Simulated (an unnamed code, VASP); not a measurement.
## Two plane-wave programs on Yb

```xyz
2
Lattice="3.9584 0.0198 -0.1579 -1.9620 3.3369 0.0549 -0.2600 -0.0457 6.3117" Properties=species:S:1:pos:R:3 pbc="T T T"
Yb   -0.0626    2.2184    1.5442
Yb    1.7901    1.0816    4.6326
```

Alike in both runs: task single point; functional LDA; k mesh 6 × 6 × 3; occupations fermi-dirac, width 0.1 eV; no spin polarisation.

|  | VASP | unnamed code |
| --- | --- | --- |
| version | VASP 6.6.1 | unnamed code |
| potentials or method | VASP PAW PBE potentials, release 64 (Yb), cutoff 520 eV | plane waves, PAW |
| valence electrons in the cell | 48 | 48 |

|  | VASP | unnamed code | unnamed code less VASP |
| --- | --- | --- | --- |
| pressure (GPa) | 4.5 | -4.4 | -8.96 |
| traceless stress, the component that is largest in VASP (GPa) | 0.47 | 0.61 | +0.139 |
| rms of the force components (eV/Å) | 0.004 | 0.004 | -0.0004 |

VASP's potentials were made for PBE, not for LDA. LDA's correlation is that of Perdew and Zunger in VASP and of Perdew and Wang (1992) in the unnamed code. Atom by atom the forces differ by 0.000 eV/Å (rms over components). One of these differences is far larger than is usual between the two programs; its cause wasn't traced. The unnamed code's warnings: stress scf threshold loose.

Neither program's run includes spin-orbit coupling.
